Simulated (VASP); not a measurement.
# TiIn2 (P4/mmm) in VASP: relaxation of cell and atoms with PBE

Aim: the relaxation of cell and atoms of TiIn2 with PBE.

Everything below comes from runs of VASP 6.6.1. Logs are shortened: lines on timing, memory, paths and dates and some standing lists are left out, and cuts for length are marked.

### 1 The cell of the first run

Symmetry: P4/mmm, No. 123, tetragonal system. Conventional cell: a = 3.066 Å, b = 3.066 Å, c = 7.067 Å, α = 90.00°, β = 90.00°, γ = 90.00°. Within 4.0 Å of Ti (site symmetry 4/mmm) lie 8 In at 3.00 Å and 4 Ti at 3.07 Å. Within 3.8 Å of In (site symmetry 4mm) lie 5 In at 2.92 to 3.07 Å and 4 Ti at 3.00 Å.

The cell was generated, and may not be a known phase.

### 2 Relaxation of cell and atoms, PBE

INCAR

```
SYSTEM = TiIn2
PREC     = Accurate       ! precision mode
ENCUT    = 600            ! plane-wave cutoff, eV
EDIFF    = 1E-7           ! SCF threshold, eV
ISMEAR   = 0              ! smearing method
SIGMA    = 0.1            ! smearing width, eV
LREAL    = .False.        ! projectors in reciprocal space
LASPH    = .True.         ! aspherical terms in the spheres
NELM     = 60             ! most SCF steps
ALGO     = Fast           ! electronic algorithm
ISIF     = 3              ! what is computed and relaxed
LWAVE    = .False.        ! write WAVECAR
LCHARG   = .False.        ! write CHGCAR
GGA      = PE             ! functional
IBRION   = 2              ! ionic algorithm
NSW      = 100            ! ionic steps
EDIFFG   = -0.01          ! ionic threshold
```

KPOINTS

```
regular mesh
0
Gamma
  16 16 8
  0 0 0
```

POSCAR

```
TiIn2
1.0
    3.0662697191      0.0000000000      0.0000000000
    0.0000000000      3.0662697191      0.0000000000
    0.0000000000      0.0000000000      7.0673438714
Ti In
1 2
Direct
    0.0000000000      0.0000000000      0.0000000000
    0.5000000000      0.5000000000      0.2935551032
    0.5000000000      0.5000000000      0.7064448968
```

Potentials or basis: VASP PAW PBE potentials, release 64 (Ti_sv, In_d).

The run is started by

```sh
> cat potpaw_PBE.64/Ti_sv/POTCAR potpaw_PBE.64/In_d/POTCAR > POTCAR
> mpirun -np 1 vasp_std > vasp.out
```

OUTCAR:

```text
SYSTEM = TiIn2
   PREC = Accurate
   ENCUT = 600
   EDIFF = 1E-7
   ISMEAR = 0
   LREAL = .False.
   LASPH = .True.
   NELM = 60
   ISIF = 3
   GGA = PE
   IBRION = 2
   NSW = 100
   EDIFFG = -0.01

 ion  position               nearest neighbor table
   1  0.000  0.000  0.000-   2 3.00   3 3.00   2 3.00   3 3.00   2 3.00   3 3.00   2 3.00   3 3.00

   2  0.500  0.500  0.294-   3 2.92   1 3.00   1 3.00   1 3.00   1 3.00
   3  0.500  0.500  0.706-   2 2.92   1 3.00   1 3.00   1 3.00   1 3.00

  LATTYP: Found a simple tetragonal cell.
 ALAT       =     3.0662697191
 C/A-ratio  =     2.3048669944

  Lattice vectors:

 A1 = (   3.0662697191,   0.0000000000,   0.0000000000)
 A2 = (   0.0000000000,   3.0662697191,   0.0000000000)
 A3 = (   0.0000000000,   0.0000000000,   7.0673438714)

Analysis of symmetry for initial positions (statically):
=====================================================================
 Subroutine PRICEL returns:
 Original cell was already a primitive cell.

 Routine SETGRP: Setting up the symmetry group for a
 simple tetragonal supercell.

 Subroutine GETGRP returns: Found 16 space group operations
 (whereof 16 operations were pure point group operations)
 out of a pool of 16 trial point group operations.

The static configuration has the point symmetry D_4h.

Analysis of symmetry for dynamics (positions and initial velocities):
=====================================================================
 Subroutine PRICEL returns:
 Original cell was already a primitive cell.

 Routine SETGRP: Setting up the symmetry group for a
 simple tetragonal supercell.

 Subroutine GETGRP returns: Found 16 space group operations
 (whereof 16 operations were pure point group operations)
 out of a pool of 16 trial point group operations.

The dynamic configuration has the point symmetry D_4h.

 Subroutine INISYM returns: Found 16 space group operations
 (whereof 16 operations are pure point group operations),
 and found     1 'primitive' translations

----------------------------------------------------------------------------------------

                                     Primitive cell

  volume of cell :      66.4472

  direct lattice vectors                    reciprocal lattice vectors
     3.066269719  0.000000000  0.000000000     0.326129170  0.000000000  0.000000000
     0.000000000  3.066269719  0.000000000     0.000000000  0.326129170  0.000000000
     0.000000000  0.000000000  7.067343871     0.000000000  0.000000000  0.141495874

  length of vectors
     3.066269719  3.066269719  7.067343871     0.326129170  0.326129170  0.141495874

  position of ions in fractional coordinates (direct lattice)
     0.000000000  0.000000000  0.000000000
     0.500000000  0.500000000  0.293555103
     0.500000000  0.500000000  0.706444897

  ion indices of the primitive-cell ions
   primitive index   ion index
                 1           1
                 2           2
                 3           3

----------------------------------------------------------------------------------------

 KPOINTS: regular mesh

Automatic generation of k-mesh.
 Grid dimensions read from file:
 generate k-points for:   16   16    8

 Generating k-lattice:

  Cartesian coordinates                     Fractional coordinates (reciprocal lattice)
     0.020383073  0.000000000  0.000000000     0.062500000  0.000000000  0.000000000
     0.000000000  0.020383073  0.000000000     0.000000000  0.062500000  0.000000000
     0.000000000  0.000000000  0.017686984     0.000000000  0.000000000  0.125000000

  Length of vectors
     0.020383073  0.020383073  0.017686984

  Shift w.r.t. Gamma in fractional coordinates (k-lattice)
     0.000000000  0.000000000  0.000000000

 Subroutine IBZKPT returns following result:
 ===========================================

 Found    225 irreducible k-points:

 Following reciprocal coordinates:
            Coordinates               Weight
  0.000000  0.000000  0.000000      1.000000
  0.062500  0.000000  0.000000      4.000000
  0.125000  0.000000  0.000000      4.000000
  0.187500  0.000000  0.000000      4.000000
  0.250000  0.000000  0.000000      4.000000
  0.312500  0.000000  0.000000      4.000000
[... 16 lines left out ...]
  0.437500  0.125000  0.000000      8.000000
  0.500000  0.125000  0.000000      4.000000
 [... further k-points ...]
   k-points           NKPTS =    225   k-points in BZ     NKDIM =    225   number of bands    NBANDS=     23
   number of dos      NEDOS =    301   number of ions     NIONS =      3
   total plane-waves  NPLWV =  32256
   dimension x,y,z NGX =    24 NGY =   24 NGZ =   56
   dimension x,y,z NGXF=    48 NGYF=   48 NGZF=  112
   ions per type =               1   2
   NGX,Y,Z   is equivalent  to a cutoff of  13.01, 13.01, 13.17 a.u.
   NGXF,Y,Z  is equivalent  to a cutoff of  26.02, 26.02, 26.35 a.u.
 SYSTEM =  TiIn2
   PREC   = accura    normal or accurate (medium, high low for compatibility)
   ISTART =      0    job   : 0-new  1-cont  2-samecut
   ICHARG =      2    charge: 1-file 2-atom 10-const
   ISPIN  =      1    spin polarized calculation?
   LNONCOLLINEAR =      F non collinear calculations
   LSORBIT =      F    spin-orbit coupling
   LASPH  =      T    aspherical Exc in radial PAW
   ENCUT  =  600.0 eV  44.10 Ry    6.64 a.u.   6.12  6.12 14.12*2*pi/ulx,y,z
   NELM   =     60;   NELMIN=  2; NELMDL= -5     # of ELM steps
   EDIFF  = 0.1E-06   stopping-criterion for ELM
   LREAL  =      F    real-space projection
   EDIFFG = -.1E-01   stopping-criterion for IOM
   NSW    =    100    number of steps for IOM
   IBRION =      2    ionic relax: 0-MD 1-quasi-New 2-CG
   NFREE  =      1    steps in history (QN), initial steepest desc. (CG)
   ISIF   =      3    stress and relaxation
   ISYM   =      2    0-nonsym 1-usesym 2-fastsym
   POTIM  = 0.5000    time-step for ionic-motion
   TEBEG  =    0.0;   TEEND  =   0.0 temperature during run
   PSTRESS=    0.0 pullay stress
   NELECT =      38.0000    total number of electrons
   NUPDOWN=      -1.0000    fix difference up-down
   EMIN   =  10.00;   EMAX   =-10.00  energy-range for DOS
   EFERMI =   0.00;   METHOD = LEGACY
   ISMEAR =     0;   SIGMA  =   0.10  broadening in eV -4-tet -1-fermi 0-gaus
   EFERMI_NEDOS =   21; number of points for ismear=-14 and -15
   IALGO  =     68    algorithm
   IMIX   =      4    mixing-type and parameters
     AMIX     =   0.40;   BMIX     =  1.00
     AMIX_MAG =   1.60;   BMIX_MAG =  1.00
  volume/ion in A,a.u.               =      22.15       149.47
  Fermi-wavevector in a.u.,A,eV,Ry     =   1.358867  2.567887 25.123435  1.846520
  Thomas-Fermi vector in A             =   2.485664
   LORBIT       =      0    0 simple, 1 ext, 2 COOP (PROOUT), +10 PAW based schemes
   GGA     = PE    functional components
   LHFCALC =     F    Hartree Fock is set to
   AEXX    =    0.0000 exact exchange contribution
   IVDW    =     0    specifies the selected vdW correction
   LEPSILON=     F    determine dielectric tensor
   LRPA    =     F    only Hartree local field effects (RPA)
 conjugate gradient relaxation of ions
 non-spin polarized calculation
 RMM-DIIS sequential band-by-band and
 Gauss-broadening in eV      SIGMA  =   0.10
  energy-cutoff  :      600.00
  volume of cell :       66.45
 maximum number of plane-waves:      2264
   NGX = 13   NGY = 13   NGZ = 29

--------------------------------------- Ionic step        1  -------------------------------------------

 number of electron      37.9999998 magnetization

 Free energy of the ion-electron system (eV)
  ---------------------------------------------------
  ext. energy  EPLUGINS =         0.00000000
  ---------------------------------------------------
  free energy    TOTEN  =       -13.16634242 eV

  energy without entropy =      -13.15290154  energy(sigma->0) =      -13.15962198

------------------------ aborting loop EDIFF was not reached (unconverged)  ----------------------------

  FORCE on cell =-STRESS in cart. coord.  units (eV):
  Direction    XX          YY          ZZ          XY          YZ          ZX
  --------------------------------------------------------------------------------------
  -------------------------------------------------------------------------------------
  Total       -0.0714935     -0.0714935      0.2513919      0.0000000      0.0000000      0.0000000
  in kB       -1.7238541     -1.7238541      6.0615674      0.0000000      0.0000000      0.0000000
  external PRESSURE =       0.8712864 kB  Pullay stress =       0.0000000 kB

 VOLUME and BASIS-vectors are now :
 -----------------------------------------------------------------------------
  energy-cutoff  :      600.00
  volume of cell :       66.45
      direct lattice vectors                 reciprocal lattice vectors
     3.066269719  0.000000000  0.000000000     0.326129170  0.000000000  0.000000000
     0.000000000  3.066269719  0.000000000     0.000000000  0.326129170  0.000000000
     0.000000000  0.000000000  7.067343871     0.000000000  0.000000000  0.141495874
[... 161 lines left out ...]
  energy  without entropy=      -13.1536859499  energy(sigma->0) =      -13.16061846

--------------------------------------- Ionic step        6  -------------------------------------------

 number of electron      37.9999999 magnetization

 Free energy of the ion-electron system (eV)
  ---------------------------------------------------
  ext. energy  EPLUGINS =         0.00000000
  ---------------------------------------------------
  free energy    TOTEN  =       -13.16760512 eV

  energy without entropy =      -13.15372064  energy(sigma->0) =      -13.16066288

 E-fermi :   7.9780     XC(G=0): -10.7732

 val. band max:        7.9753392184   @ k =   0.3750   0.0625   0.0000
 cond. band min:       7.9791378793   @ k =   0.5000   0.3125   0.5000
 fundamental gap:      0.0037986609
 Fermi energy:         7.9780184654

 k-point     1 :       0.0000    0.0000    0.0000
  band No.  band energies     occupation
      1     -48.9438      2.00000
      2     -25.3283      2.00000
      3     -25.0334      2.00000
      4     -25.0334      2.00000
      5      -6.7082      2.00000
      6      -6.6716      2.00000
[... 613 lines left out ...]
     22       9.7721      0.00000
     23      10.0814      0.00000

 [... further k-points ...]

------------------------ aborting loop because EDIFF is reached ----------------------------------------

  FORCE on cell =-STRESS in cart. coord.  units (eV):
  Direction    XX          YY          ZZ          XY          YZ          ZX
  --------------------------------------------------------------------------------------
  -------------------------------------------------------------------------------------
  Total        0.0090867      0.0090867     -0.0013073      0.0000000      0.0000000      0.0000000
  in kB        0.2193938      0.2193938     -0.0315630      0.0000000      0.0000000      0.0000000
  external PRESSURE =       0.1357415 kB  Pullay stress =       0.0000000 kB
[... 18 lines left out ...]
  FREE ENERGIE OF THE ION-ELECTRON SYSTEM (eV)
  ---------------------------------------------------
  free  energy   TOTEN  =       -13.1676051223 eV

  energy  without entropy=      -13.1537206393  energy(sigma->0) =      -13.16066288

 reached required accuracy - stopping structural energy minimisation
```

Run time: 57 min. Hardware: 1 thread of Intel Xeon Platinum 8259CL at 2.50GHz (Skylake/Cascade Lake), shared host; peak memory 0.52 GiB.

What came out:

```yaml
Free_energy: -13.1676 eV
Relaxed_volume: 22.12 Å³/atom
Relaxed_cell: a = 3.054 Å, b = 3.054 Å, c = 7.113 Å, α = 90.00°, β = 90.00°, γ = 90.00°
Space_group_after_relaxing_to_0.1_Å: P4/mmm (No. 123)
Energy_gained_by_relaxing: 0.4 meV/atom
Ionic_steps: 6
Pressure_after_relaxing: 0.0 GPa
Largest_force_after_relaxing: 0.008 eV/Å
Band_gap_on_the_k_mesh: zero (bands 19 and 20 overlap by 0.83 eV)
```

Forces in eV/Å, atoms in the order of the input:
```
Ti   0.000  0.000  0.000
In   0.000  0.000  0.008
In   0.000  0.000 -0.008
```

Step by step:
```tsv
step	energy change (eV)	largest force (eV/Å)	pressure (GPa)	volume (Å³)
1	0.0000	0.0266	0.09	66.45
2	-0.0008	0.0262	-0.10	66.56
3	-0.0010	0.0257	-0.21	66.63
4	-0.0012	0.0229	0.02	66.36
5	-0.0012	0.0235	0.02	66.36
6	-0.0013	0.0078	0.01	66.36
```

Final structure:
```yaml
crystal:
  lattice:
    - [3.05442, 0.00000, 0.00000]
    - [0.00000, 3.05442, 0.00000]
    - [0.00000, 0.00000, 7.11270]
  atoms:
    - { symbol: Ti, position: [0.00000, 0.00000, 0.00000] }
    - { symbol: In, position: [0.50000, 0.50000, 0.29433] }
    - { symbol: In, position: [0.50000, 0.50000, 0.70567] }
```

Levels at points of the mesh, in eV from the Fermi level:
| k point | band 16 | band 17 | band 18 | band 19 | band 20 | band 21 | band 22 | band 23 |
| --- | --- | --- | --- | --- | --- | --- | --- | --- |
| (0.00, 0.00, 0.00) | -6.66 | -4.38 | -0.57 | 0.07 | 1.48 | 1.48 | 2.49 | 3.68 |
| (0.50, 0.00, 0.00) | -3.99 | -3.94 | -1.73 | -1.11 | -0.39 | 1.35 | 1.81 | 2.05 |
| (0.50, 0.50, 0.00) | -1.18 | -1.18 | -0.72 | -0.72 | -0.10 | 0.84 | 1.27 | 3.16 |
| (0.00, 0.00, 0.50) | -8.03 | -1.71 | -1.58 | -0.57 | 1.45 | 1.45 | 2.12 | 2.49 |
| (0.50, 0.00, 0.50) | -4.14 | -3.14 | -3.07 | -1.01 | -0.21 | 1.36 | 1.81 | 3.04 |
| (0.50, 0.50, 0.50) | -1.67 | -1.67 | -1.00 | 0.29 | 0.29 | 0.90 | 2.37 | 2.37 |

Caveat: spin-orbit coupling is left out, which moves the levels of the heavy elements.
